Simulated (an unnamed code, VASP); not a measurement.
## One calculation of SiB4N, two programs

INCAR

```
SYSTEM = SiB4N
PREC = Accurate
ENCUT = 600
EDIFF = 1E-7
ISMEAR = 0
SIGMA = 0.1
LREAL = .False.
LASPH = .True.
NELM = 80
ALGO = Normal
ISIF = 3
LWAVE = .False.
LCHARG = .False.
GGA = PE
IBRION = 2
NSW = 90
EDIFFG = -0.04
```

The input KPOINTS:

```
Automatic mesh
0
Gamma
  6 6 4
  0 0 0
```

Contents of POSCAR:

```
SiB4N
1.0
    2.9820848200      0.0000000000      0.0000000000
    0.0000000000      2.9820848200      0.0000000000
    0.0000000000      0.0000000000      5.1301067100
Si B N
1 4 1
Direct
    0.5000000000      0.5000000000      0.5000000000
    0.5000000000      0.5000000000      0.7816317100
    0.5000000000      0.5000000000      0.2183682900
    0.5000000000      0.0000000000      0.5000000000
    0.0000000000      0.5000000000      0.5000000000
    0.0000000000      0.0000000000      0.0000000000
```

Input for the unnamed code:

```yaml
crystal:
  lattice:
    - [2.98208482, 0.0, 0.0]
    - [0.0, 2.98208482, 0.0]
    - [0.0, 0.0, 5.13010671]
  atoms:
    - { symbol: Si, position: [0.5, 0.5, 0.5] }
    - { symbol: B, position: [0.5, 0.5, 0.78163171] }
    - { symbol: B, position: [0.5, 0.5, 0.21836829] }
    - { symbol: B, position: [0.5, 0.0, 0.5] }
    - { symbol: B, position: [0.0, 0.5, 0.5] }
    - { symbol: "N", position: [0.0, 0.0, 0.0] }
basis:
  ecutwfc: 420
kpoints:
  mp_grid: { grid: [6, 6, 4] }
hamiltonian:
  xc: pbe
scf:
  occupations: { method: gaussian, width: 0.1 }
  lower_state_search: "off"
output:
  forces: true
  stress: true
  eigenvalues: true
relax:
  adjacent_minimum: "off"
  f_tol: 0.04
  max_steps: 70
  cell: { stress_tol: 0.4 }
```

Change from the starting cell: species swapped into the RbAlF4 type (P4/mmm, No. 123).

Alike in both runs: task relaxation of cell and atoms; functional PBE; k mesh 6 × 6 × 4; occupations gaussian, width 0.1 eV; no spin polarisation.

|  | VASP | unnamed code |
| --- | --- | --- |
| version | VASP 6.6.1 | unnamed code |
| potentials or method | VASP PAW PBE potentials, release 64 (Si, B, N), cutoff 600 eV | scalar-relativistic, plane waves, PAW |
| valence electrons in the cell | 21 | 21 |

VASP gave:

```
gap on the k mesh at the Fermi level, each at its own relaxed structure (eV) : none
relaxed volume (Å³/atom)                                                     : 13.56
relaxed cell length with the largest relative difference (Å)                 : 3.847
```

Question: Estimate the unnamed code's values.

Answer: gap on the k mesh at the Fermi level, each at its own relaxed structure (eV): none; relaxed volume (Å³/atom): 13.75; relaxed cell length with the largest relative difference (Å): 3.872.

A gap of «none» marks a metal or a gap that the smearing closes.

Noted on VASP's run: the volume moved by over 15 %.

How long it took:

|  | unnamed code | VASP |
| --- | --- | --- |
| wall time | 66 s | not given |
| run on | 1 thread | 1 core |
| processor | Intel Xeon at 2.5 GHz (Skylake/Cascade Lake) | AMD EPYC 7R43 (Zen 3) |
| launch command | `dft run input.yaml --threads 1 --pin off --max-ram 2560MiB --backend cpu --events-out ev --progress --plain --runs-dir out` | `mpirun -np 1 vasp_std > vasp.out` |

Each time is that of a single run on a shared host, so it is rough. The unnamed code's time covers its whole relaxation, of 14 steps. The unnamed code was a development build.
